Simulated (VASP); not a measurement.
A run of VASP 6.6.1 is set up as follows.

Contents of POSCAR:

```
ZnS
1.0
    0.0000000000      2.6516219431      2.7105122494
    2.6516219431      0.0000000000      2.7105122494
    2.6516219431      2.6516219431      0.0000000000
Zn S
1 1
Direct
    0.0000000000      0.0000000000      0.0000000000
    0.2500000000      0.2500000000      0.2500000000
```

The input INCAR.step1:

```
SYSTEM = ZnS
PREC = Accurate ; ENCUT = 400
EDIFF = 1E-5 ; ISMEAR = 0
SIGMA = 0.01 ; LREAL = .False.
LASPH = .True. ; NELM = 120
ALGO = Normal ; ISIF = 2
LWAVE = .True. ; LCHARG = .False.
GGA = PE ; NBANDS = 16
GGA_COMPAT = .False.
```

Contents of INCAR.step2:

```
SYSTEM = ZnS
PREC = Accurate ; ENCUT = 400
EDIFF = 1E-6 ; ISMEAR = 0
SIGMA = 0.01 ; LREAL = .False.
LASPH = .True. ; NELM = 120
ALGO = Normal ; ISIF = 2
LWAVE = .False. ; LCHARG = .False.
GGA = PE ; LHFCALC = .True.
HFSCREEN = 0.2079 ; PRECFOCK = Normal
ISTART = 1 ; NBANDS = 16
GGA_COMPAT = .False.
```

The input KPOINTS:

```
Automatic mesh
0
Gamma
  4 4 4
  0 0 0
```

Potentials or basis: VASP PAW PBE potentials, release 64 (Zn, S).

Command:

```sh
$ cat potpaw_PBE.64/Zn/POTCAR potpaw_PBE.64/S/POTCAR > POTCAR
$ cp INCAR.step1 INCAR
$ mpirun -np 1 vasp_std > vasp.out
$ cp INCAR.step2 INCAR
$ mpirun -np 1 vasp_std > vasp.out
```

**Question.** Predict the pressure.

**Answer.** 3.8 GPa.

**Question.** Predict the band gap on the k mesh.

**Answer.** 3.48 eV.

Stress tensor (GPa, compression positive):
```
4.14 0.00 0.00
0.00 4.14 0.00
0.00 0.00 3.20
```

Caveat: the k points lie up to 0.51 Å⁻¹ apart; the PAW data sets were made with another functional, which shifts forces and pressure a little.

The HSE06 single point behind this (2 atoms in its input) took 5.5 min of wall time on one MPI rank of Intel Xeon 8481C. The host was shared, so the time is rough.
